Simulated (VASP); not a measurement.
# Si4Hg (Im-3m) in VASP: further runs

Runs on Si4Hg. Level: PBE. Tasks: single point, relaxation of cell and atoms.

Everything below comes from runs of VASP 6.6.1. Logs are shortened: lines on timing, memory, paths and dates and some standing lists are left out, and cuts for length are marked.

### 1 The cell of the first run

The structure is cubic, space group Im-3m (No. 229). Conventional cell: a = 6.037 Å, b = 6.037 Å, c = 6.037 Å, α = 90.00°, β = 90.00°, γ = 90.00°. Within 3.4 Å of Si (site symmetry -3m) lie 2 Hg at 2.61 Å and 6 Si at 3.02 Å. Within 3.4 Å of Hg (site symmetry m-3m) lie 8 Si at 2.61 Å.

The cell was generated, and may not be a known phase.

### 2 Single point, PBE

File INCAR:

```
SYSTEM = Si4Hg
  PREC = Accurate
  ENCUT = 500
  EDIFF = 1E-6
  ISMEAR = 0
  SIGMA = 0.1
  LREAL = .FALSE.
  LASPH = .TRUE.
  NELM = 120
  ALGO = Normal
  ISIF = 2
  LWAVE = .FALSE.
  LCHARG = .FALSE.
  GGA = PE
  NBANDS = 22
  GGA_COMPAT = .FALSE.
```

File KPOINTS:

```
Automatic mesh
0
G
  4 4 4
  0 0 0
```

File POSCAR:

```
Si4Hg
1.0
   -3.0187058282      3.0187058282      3.0187058282
    3.0187058282     -3.0187058282      3.0187058282
    3.0187058282      3.0187058282     -3.0187058282
Si Hg
4 1
Direct
    0.5000000000      0.5000000000      0.5000000000
    0.0000000000      0.0000000000      0.5000000000
    0.0000000000      0.5000000000      0.0000000000
    0.5000000000      0.0000000000      0.0000000000
    0.0000000000      0.0000000000      0.0000000000
```

Potentials or basis: VASP PAW PBE potentials, release 64 (Si, Hg).

The run is started by

```bash
$ cat potpaw_PBE.64/Si/POTCAR potpaw_PBE.64/Hg/POTCAR > POTCAR
$ mpirun -np 1 vasp_std > vasp.out
```

OUTCAR:

```text
SYSTEM = Si4Hg
   PREC = Accurate
   ENCUT = 500
   EDIFF = 1E-6
   ISMEAR = 0
   LREAL = .FALSE.
   LASPH = .TRUE.
   NELM = 120
   ISIF = 2
   GGA = PE

 ion  position               nearest neighbor table
   1  0.500  0.500  0.500-   5 2.61   5 2.61   4 3.02   2 3.02   4 3.02   3 3.02   2 3.02   3 3.02

   2  0.000  0.000  0.500-   5 2.61   5 2.61   4 3.02   1 3.02   3 3.02   3 3.02   4 3.02   1 3.02

   3  0.000  0.500  0.000-   5 2.61   5 2.61   4 3.02   1 3.02   2 3.02   2 3.02   1 3.02   4 3.02

   4  0.500  0.000  0.000-   5 2.61   5 2.61   3 3.02   1 3.02   1 3.02   2 3.02   2 3.02   3 3.02

   5  0.000  0.000  0.000-   1 2.61   2 2.61   3 2.61   4 2.61   2 2.61   3 2.61   4 2.61   1 2.61

  LATTYP: Found a body centered cubic cell.
 ALAT       =     6.0374116564

  Lattice vectors:

 A1 = (  -3.0187058282,   3.0187058282,   3.0187058282)
 A2 = (   3.0187058282,  -3.0187058282,   3.0187058282)
 A3 = (   3.0187058282,   3.0187058282,  -3.0187058282)

Analysis of symmetry for initial positions (statically):
=====================================================================
 Subroutine PRICEL returns:
 Original cell was already a primitive cell.

 Routine SETGRP: Setting up the symmetry group for a
 body centered cubic supercell.

 Subroutine GETGRP returns: Found 48 space group operations
 (whereof 48 operations were pure point group operations)
 out of a pool of 48 trial point group operations.

The static configuration has the point symmetry O_h .

Analysis of symmetry for dynamics (positions and initial velocities):
=====================================================================
 Subroutine PRICEL returns:
 Original cell was already a primitive cell.

 Routine SETGRP: Setting up the symmetry group for a
 body centered cubic supercell.

 Subroutine GETGRP returns: Found 48 space group operations
 (whereof 48 operations were pure point group operations)
 out of a pool of 48 trial point group operations.

The dynamic configuration has the point symmetry O_h .

 Subroutine INISYM returns: Found 48 space group operations
 (whereof 48 operations are pure point group operations),
 and found     1 'primitive' translations

----------------------------------------------------------------------------------------

                                     Primitive cell

  volume of cell :     110.0329

  direct lattice vectors                    reciprocal lattice vectors
    -3.018705828  3.018705828  3.018705828     0.000000000  0.165633894  0.165633894
     3.018705828 -3.018705828  3.018705828     0.165633894  0.000000000  0.165633894
     3.018705828  3.018705828 -3.018705828     0.165633894  0.165633894  0.000000000

  length of vectors
     5.228551868  5.228551868  5.228551868     0.234241699  0.234241699  0.234241699

  position of ions in fractional coordinates (direct lattice)
     0.500000000  0.500000000  0.500000000
     0.000000000  0.000000000  0.500000000
     0.000000000  0.500000000  0.000000000
     0.500000000  0.000000000  0.000000000
     0.000000000  0.000000000  0.000000000

  ion indices of the primitive-cell ions
   primitive index   ion index
                 1           1
                 2           2
                 3           3
                 4           4
                 5           5

----------------------------------------------------------------------------------------

 KPOINTS: Automatic mesh

Automatic generation of k-mesh.
 Grid dimensions read from file:
 generate k-points for:    4    4    4

 Generating k-lattice:

  Cartesian coordinates                     Fractional coordinates (reciprocal lattice)
     0.000000000  0.041408473  0.041408473     0.250000000  0.000000000  0.000000000
     0.041408473  0.000000000  0.041408473     0.000000000  0.250000000  0.000000000
     0.041408473  0.041408473  0.000000000     0.000000000  0.000000000  0.250000000

  Length of vectors
     0.058560425  0.058560425  0.058560425

  Shift w.r.t. Gamma in fractional coordinates (k-lattice)
     0.000000000  0.000000000  0.000000000

 Subroutine IBZKPT returns following result:
 ===========================================

 Found      8 irreducible k-points:

 Following reciprocal coordinates:
            Coordinates               Weight
  0.000000  0.000000  0.000000      1.000000
  0.250000  0.000000  0.000000     12.000000
  0.500000  0.000000  0.000000      6.000000
  0.250000  0.250000  0.000000     24.000000
  0.250000  0.250000  0.250000      2.000000
 -0.250000  0.250000  0.250000      6.000000
  0.500000  0.500000  0.250000     12.000000
  0.500000  0.500000  0.500000      1.000000
   k-points           NKPTS =      8   k-points in BZ     NKDIM =      8   number of bands    NBANDS=     22
   number of dos      NEDOS =    301   number of ions     NIONS =      5
   total plane-waves  NPLWV =  64000
   dimension x,y,z NGX =    40 NGY =   40 NGZ =   40
   dimension x,y,z NGXF=    80 NGYF=   80 NGZF=   80
   ions per type =               4   1
   NGX,Y,Z   is equivalent  to a cutoff of  12.72, 12.72, 12.72 a.u.
   NGXF,Y,Z  is equivalent  to a cutoff of  25.44, 25.44, 25.44 a.u.
 SYSTEM =  Si4Hg
   PREC   = accura    normal or accurate (medium, high low for compatibility)
   ISTART =      0    job   : 0-new  1-cont  2-samecut
   ICHARG =      2    charge: 1-file 2-atom 10-const
   ISPIN  =      1    spin polarized calculation?
   LNONCOLLINEAR =      F non collinear calculations
   LSORBIT =      F    spin-orbit coupling
   LASPH  =      T    aspherical Exc in radial PAW
   ENCUT  =  500.0 eV  36.75 Ry    6.06 a.u.   9.53  9.53  9.53*2*pi/ulx,y,z
   NELM   =    120;   NELMIN=  2; NELMDL= -5     # of ELM steps
   EDIFF  = 0.1E-05   stopping-criterion for ELM
   LREAL  =      F    real-space projection
   EDIFFG = 0.1E-04   stopping-criterion for IOM
   NSW    =      0    number of steps for IOM
   IBRION =     -1    ionic relax: 0-MD 1-quasi-New 2-CG
   NFREE  =      0    steps in history (QN), initial steepest desc. (CG)
   ISIF   =      2    stress and relaxation
   ISYM   =      2    0-nonsym 1-usesym 2-fastsym
   POTIM  = 0.5000    time-step for ionic-motion
   TEBEG  =    0.0;   TEEND  =   0.0 temperature during run
   PSTRESS=    0.0 pullay stress
   NELECT =      28.0000    total number of electrons
   NUPDOWN=      -1.0000    fix difference up-down
   EMIN   =  10.00;   EMAX   =-10.00  energy-range for DOS
   EFERMI =   0.00;   METHOD = LEGACY
   ISMEAR =     0;   SIGMA  =   0.10  broadening in eV -4-tet -1-fermi 0-gaus
   EFERMI_NEDOS =   21; number of points for ismear=-14 and -15
   IALGO  =     38    algorithm
   IMIX   =      4    mixing-type and parameters
     AMIX     =   0.40;   BMIX     =  1.00
     AMIX_MAG =   1.60;   BMIX_MAG =  1.00
  volume/ion in A,a.u.               =      22.01       148.51
  Fermi-wavevector in a.u.,A,eV,Ry     =   1.037417  1.960434 14.643055  1.076234
  Thomas-Fermi vector in A             =   2.171854
   LORBIT       =      0    0 simple, 1 ext, 2 COOP (PROOUT), +10 PAW based schemes
   GGA     = PE    functional components
   LHFCALC =     F    Hartree Fock is set to
   AEXX    =    0.0000 exact exchange contribution
   IVDW    =     0    specifies the selected vdW correction
   LEPSILON=     F    determine dielectric tensor
   LRPA    =     F    only Hartree local field effects (RPA)
 non-spin polarized calculation
 Gauss-broadening in eV      SIGMA  =   0.10
  energy-cutoff  :      500.00
  volume of cell :      110.03
 maximum number of plane-waves:      2808
 NGX is ok and might be reduce to    40

 number of electron      27.9999997 magnetization

 Free energy of the ion-electron system (eV)
  ---------------------------------------------------
  ext. energy  EPLUGINS =         0.00000000
  ---------------------------------------------------
  free energy    TOTEN  =       -16.33173753 eV

  energy without entropy =      -16.32214551  energy(sigma->0) =      -16.32694152

 E-fermi :   5.0655     XC(G=0):  -9.6932

 val. band max:        5.0425037955   @ k =   0.5000   0.0000   0.0000
 cond. band min:       5.3329409092   @ k =   0.2500   0.2500   0.2500
 fundamental gap:      0.2904371137
 Fermi energy:         5.0654834379

 k-point     1 :       0.0000    0.0000    0.0000
  band No.  band energies     occupation
      1      -6.6174      2.00000
      2      -4.4376      2.00000
      3      -4.4376      2.00000
      4      -4.4376      2.00000
      5      -3.3918      2.00000
      6      -3.3918      2.00000
[... 14 lines left out ...]
     21       8.5797      0.00000
     22      10.8091      0.00000

 k-point     2 :       0.2500    0.0000    0.0000
  band No.  band energies     occupation
      1      -6.1710      2.00000
      2      -4.4925      2.00000
      3      -4.4137      2.00000
      4      -4.2320      2.00000
      5      -3.4248      2.00000
      6      -3.4104      2.00000
[... 14 lines left out ...]
     21       9.4243      0.00000
     22       9.8278      0.00000

 k-point     3 :       0.5000    0.0000    0.0000
  band No.  band energies     occupation
      1      -5.4359      2.00000
      2      -4.5463      2.00000
      3      -3.9859      2.00000
      4      -3.9435      2.00000
      5      -3.8668      2.00000
      6      -3.4534      2.00000
[... 14 lines left out ...]
     21       9.8985      0.00000
     22       9.9782      0.00000

 k-point     4 :       0.2500    0.2500    0.0000
  band No.  band energies     occupation
      1      -5.4398      2.00000
      2      -4.4732      2.00000
      3      -4.4349      2.00000
      4      -3.9146      2.00000
      5      -3.4523      2.00000
      6      -3.4462      2.00000
[... 14 lines left out ...]
     21       9.1478      0.00000
     22       9.4195      0.00000

 k-point     5 :       0.2500    0.2500    0.2500
  band No.  band energies     occupation
      1      -4.8991      2.00000
      2      -4.5029      2.00000
      3      -4.5029      2.00000
      4      -4.5029      2.00000
      5      -3.4257      2.00000
      6      -3.4257      2.00000
[... 14 lines left out ...]
     21       6.4113      0.00000
     22      11.5666      0.00000

 k-point     6 :      -0.2500    0.2500    0.2500
  band No.  band energies     occupation
      1      -5.7082      2.00000
      2      -4.3639      2.00000
      3      -4.3639      2.00000
      4      -4.2051      2.00000
      5      -3.4826      2.00000
      6      -3.4446      2.00000
[... 14 lines left out ...]
     21       9.8537      0.00000
     22      10.7993      0.00000

 k-point     7 :       0.5000    0.5000    0.2500
  band No.  band energies     occupation
      1      -4.9315      2.00000
      2      -4.3534      2.00000
      3      -3.9575      2.00000
      4      -3.8712      2.00000
      5      -3.7924      2.00000
      6      -3.5179      2.00000
[... 14 lines left out ...]
     21       9.5790      0.00000
     22      10.2217      0.00000

 k-point     8 :       0.5000    0.5000    0.5000
  band No.  band energies     occupation
      1      -3.9716      2.00000
      2      -3.9716      2.00000
      3      -3.9716      2.00000
      4      -3.5822      2.00000
      5      -3.5822      2.00000
      6      -3.4159      2.00000
[... 14 lines left out ...]
     21      10.7461      0.00000
     22      11.0689      0.00000

------------------------ aborting loop because EDIFF is reached ----------------------------------------

  FORCE on cell =-STRESS in cart. coord.  units (eV):
  Direction    XX          YY          ZZ          XY          YZ          ZX
  --------------------------------------------------------------------------------------
  -------------------------------------------------------------------------------------
  Total        0.1847058      0.1847058      0.1847058     -0.0000000      0.0000000     -0.0000000
  in kB        2.6894824      2.6894824      2.6894824     -0.0000000      0.0000000     -0.0000000
  external PRESSURE =       2.6894824 kB  Pullay stress =       0.0000000 kB

 VOLUME and BASIS-vectors are now :
 -----------------------------------------------------------------------------
  energy-cutoff  :      500.00
  volume of cell :      110.03
      direct lattice vectors                 reciprocal lattice vectors
    -3.018705828  3.018705828  3.018705828     0.000000000  0.165633894  0.165633894
     3.018705828 -3.018705828  3.018705828     0.165633894  0.000000000  0.165633894
     3.018705828  3.018705828 -3.018705828     0.165633894  0.165633894  0.000000000

 POSITION                                       TOTAL-FORCE (eV/Angst)
 -----------------------------------------------------------------------------------
      1.50935      1.50935      1.50935        -0.000000     -0.000000     -0.000000
      1.50935      1.50935     -1.50935         0.000000      0.000000      0.000000
      1.50935     -1.50935      1.50935        -0.000000      0.000000      0.000000
     -1.50935      1.50935      1.50935         0.000000     -0.000000     -0.000000
      0.00000      0.00000      0.00000         0.000000     -0.000000     -0.000000
 -----------------------------------------------------------------------------------
    total drift:                                0.000000     -0.000000      0.000000

  FREE ENERGIE OF THE ION-ELECTRON SYSTEM (eV)
  ---------------------------------------------------
  free  energy   TOTEN  =       -16.3317375309 eV

  energy  without entropy=      -16.3221455120  energy(sigma->0) =      -16.32694152
```

Run time: 19 s. Hardware: 1 thread of Intel Xeon 8481C, shared host; peak memory 0.24 GiB.

Results:

```yaml
Free_energy: -16.3317 eV
Pressure: 0.3 GPa
Band_gap_on_the_k_mesh: zero (bands 14 and 15 overlap by 2.61 eV)
```

Levels at points of the mesh, in eV from the Fermi level:
| k point | band 10 | band 11 | band 12 | band 13 | band 14 | band 15 | band 16 | band 17 | band 18 | band 19 |
| --- | --- | --- | --- | --- | --- | --- | --- | --- | --- | --- |
| (0.00, 0.00, 0.00) | -3.93 | -3.93 | -3.93 | -2.26 | -2.26 | -2.26 | -2.05 | 2.84 | 2.84 | 3.51 |
| (0.50, 0.00, 0.00) | -3.92 | -3.70 | -1.29 | -0.47 | -0.04 | -0.02 | 1.15 | 1.27 | 2.18 | 2.51 |
| (0.50, 0.50, 0.50) | -3.72 | -3.72 | -2.68 | 0.27 | 0.27 | 0.27 | 3.49 | 3.49 | 3.49 | 5.68 |

Caveat: the k points lie up to 0.37 Å⁻¹ apart, too coarse for converged energies and pressures of a metal; spin-orbit coupling is left out, which moves the levels of the heavy elements.

### 3 Single point, PBE

This run uses another cell than the first one, of 22.19 Å³/atom.

File INCAR:

```
SYSTEM = Si4Hg
  PREC = Accurate
  ENCUT = 500
  EDIFF = 1E-6
  ISMEAR = 0
  SIGMA = 0.1
  LREAL = .False.
  LASPH = .True.
  NELM = 120
  ALGO = Normal
  ISIF = 2
  LWAVE = .False.
  LCHARG = .False.
  GGA = PE
  NBANDS = 22
  GGA_COMPAT = .False.
```

File KPOINTS:

```
regular mesh
0
Gamma
  10 10 10
  0 0 0
```

POSCAR, as its differences from that of step 2:

```diff
@@ -2,5 +2,5 @@
 1.0
-   -3.0187058282      3.0187058282      3.0187058282
-    3.0187058282     -3.0187058282      3.0187058282
-    3.0187058282      3.0187058282     -3.0187058282
+   -3.0271395568      3.0271395568      3.0271395568
+    3.0271395568     -3.0271395568      3.0271395568
+    3.0271395568      3.0271395568     -3.0271395568
 Si Hg
```

Potentials or basis: VASP PAW PBE potentials, release 64 (Si, Hg).

The run is started by

```bash
$ cat potpaw_PBE.64/Si/POTCAR potpaw_PBE.64/Hg/POTCAR > POTCAR
$ mpirun -np 1 vasp_std > vasp.out
```

Wall time 79 s (1 thread of Intel Xeon 8481C, shared host); peak memory 0.29 GiB.

Results (log left out):

```yaml
Free_energy: -16.1655 eV
Pressure: 0.2 GPa
Band_gap_on_the_k_mesh: zero (bands 14 and 15 overlap by 2.72 eV)
```

Levels at points of the mesh, in eV from the Fermi level:
```csv
k point,band 11,band 12,band 13,band 14,band 15,band 16,band 17,band 18
"(0.00, 0.00, 0.00)",-3.74,-3.74,-2.09,-2.09,-2.09,-1.89,3.01,3.01
"(0.50, 0.00, 0.00)",-3.53,-1.12,-0.33,0.11,0.13,1.28,1.41,2.31
"(0.50, 0.50, 0.50)",-3.54,-2.57,0.41,0.41,0.41,3.64,3.64,3.64
```

Caveat: spin-orbit coupling is left out, which moves the levels of the heavy elements.

### 4 Relaxation of cell and atoms, PBE

This run uses another cell than the first one, of 16.97 Å³/atom.

File INCAR:

```
SYSTEM = Si4Hg
PREC = Accurate
ENCUT = 500
EDIFF = 1E-7
ISMEAR = 0
SIGMA = 0.1
LREAL = .FALSE.
LASPH = .TRUE.
NELM = 120
ALGO = Normal
ISIF = 3
LWAVE = .FALSE.
LCHARG = .FALSE.
GGA = PE
IBRION = 2
NSW = 90
EDIFFG = -0.04
GGA_COMPAT = .FALSE.
NELMIN = 4
```

File KPOINTS:

```
Automatic mesh
0
G
  4 4 4
  0 0 0
```

POSCAR, as its differences from that of step 3:

```diff
@@ -2,5 +2,5 @@
 1.0
-   -3.0271395568      3.0271395568      3.0271395568
-    3.0271395568     -3.0271395568      3.0271395568
-    3.0271395568      3.0271395568     -3.0271395568
+   -2.7679766300      2.7679766300      2.7679766300
+    2.7679766300     -2.7679766300      2.7679766300
+    2.7679766300      2.7679766300     -2.7679766300
 Si Hg
```

The run is started by

```bash
$ cat potpaw_PBE.64/Si/POTCAR potpaw_PBE.64/Hg/POTCAR > POTCAR
$ mpirun -np 1 vasp_std > vasp.out
```

Run time: 46 s. Hardware: 1 thread of Intel Xeon 8481C, shared host; peak memory 0.21 GiB.

The run converged. Its results:

```
Free energy                           : -16.3288 eV
Relaxed volume                        : 22.09 Å³/atom
Relaxed cell                          : a = 5.235 Å, b = 5.235 Å, c = 5.235 Å, α = 109.47°, β = 109.47°, γ = 109.47°
Space group after relaxing (to 0.1 Å) : Im-3m (No. 229)
Energy gained by relaxing             : 368.9 meV/atom
Ionic steps                           : 3
Pressure after relaxing               : 0.1 GPa
Band gap on the k mesh                : zero (bands 14 and 15 overlap by 2.59 eV)
```

Step by step:
```csv
step,energy change (eV),largest force (eV/Å),pressure (GPa),volume (Å³)
1,0.0000,0.0000,28.76,84.83
2,-1.4468,0.0000,-6.32,127.97
3,-1.8445,0.0000,0.05,110.45
```

Final structure:
```
CELL_PARAMETERS angstrom
-3.02247 3.02247 3.02247
3.02247 -3.02247 3.02247
3.02247 3.02247 -3.02247
ATOMIC_POSITIONS crystal
Si 0.50000 0.50000 0.50000
Si 0.00000 0.00000 0.50000
Si 0.00000 0.50000 0.00000
Si 0.50000 0.00000 0.00000
Hg 0.00000 0.00000 0.00000
```

Levels at points of the mesh, in eV from the Fermi level:
| k point | band 12 | band 13 | band 14 | band 15 | band 16 | band 17 |
| --- | --- | --- | --- | --- | --- | --- |
| (0.00, 0.00, 0.00) | -3.91 | -2.25 | -2.25 | -2.25 | -2.05 | 2.85 |
| (0.50, 0.00, 0.00) | -1.28 | -0.47 | -0.04 | -0.02 | 1.14 | 1.27 |
| (0.50, 0.50, 0.50) | -2.70 | 0.26 | 0.26 | 0.26 | 3.49 | 3.49 |

Caveat: the k points lie up to 0.37 Å⁻¹ apart in the final cell, too coarse for converged energies and pressures of a metal; the volume moved by over 15 % at a fixed basis, so the end points are rough; spin-orbit coupling is left out, which moves the levels of the heavy elements.

### 5 Overview

```tsv
task	cell	k mesh	gap on the mesh (eV)	pressure (GPa)
single point	a = 5.229 Å, angles 109.5°, 5 atoms	4 × 4 × 4	none	0.3
single point	a = 5.243 Å, angles 109.5°, 5 atoms	10 × 10 × 10	none	0.2
relaxation of cell and atoms	relaxed from a = 4.794 Å, angles 109.5°, 5 atoms	4 × 4 × 4	none	0.1
```

Alike in all rows: level PBE; potentials or basis VASP PAW PBE potentials, release 64 (Si, Hg); no spin polarisation; cutoff (eV) 500; smearing gaussian 0.1 eV.

Caveats: some runs use coarse meshes; spin-orbit coupling is left out, which moves the levels of the heavy elements; the volume moved by over 15 % at a fixed basis, so the end points are rough (at least some runs).

Total energies depend on the potentials used, so only differences within one code and one set of settings carry meaning.

The gap in the log of VASP goes by the Fermi energy; the results here count the filled bands.